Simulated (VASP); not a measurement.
A run of VASP 6.6.1:

INCAR

```
SYSTEM = ScSiIr3
PREC = Accurate
ENCUT = 500
EDIFF = 1E-6
ISMEAR = -1
SIGMA = 0.1
LREAL = .False.
LASPH = .True.
NELM = 120
ALGO = Normal
ISIF = 2
LWAVE = .False.
LCHARG = .False.
GGA = PE
NBANDS = 29
GGA_COMPAT = .False.
```

The input KPOINTS:

```
Automatic mesh
0
Gamma
  8 8 8
  0 0 0
```

POSCAR

```
ScSiIr3
1.0
    4.1651940000      0.0000000000      0.0000000000
    0.0000000000      4.1651940000      0.0000000000
    0.0000000000      0.0000000000      4.1651940000
Ir Sc Si
3 1 1
Direct
    0.0000000000      0.5000000000      0.5000000000
    0.5000000000      0.0000000000      0.5000000000
    0.5000000000      0.5000000000      0.0000000000
    0.0000000000      0.0000000000      0.0000000000
    0.5000000000      0.5000000000      0.5000000000
```

Potentials or basis: VASP PAW PBE potentials, release 64 (Ir, Sc_sv, Si).

Command:

```console
$ cat potpaw_PBE.64/Ir/POTCAR potpaw_PBE.64/Sc_sv/POTCAR potpaw_PBE.64/Si/POTCAR > POTCAR
$ mpirun -np 1 vasp_std > vasp.out
```

Hardware: 1 thread of Intel Xeon 8481C (shared host).

Problem. How long does it take, and how much memory?

Solution. Run time: 53 s on 1 thread of Intel Xeon 8481C (shared host), peak memory 0.22 GiB. Counts: scf iterations 14, k points 35.
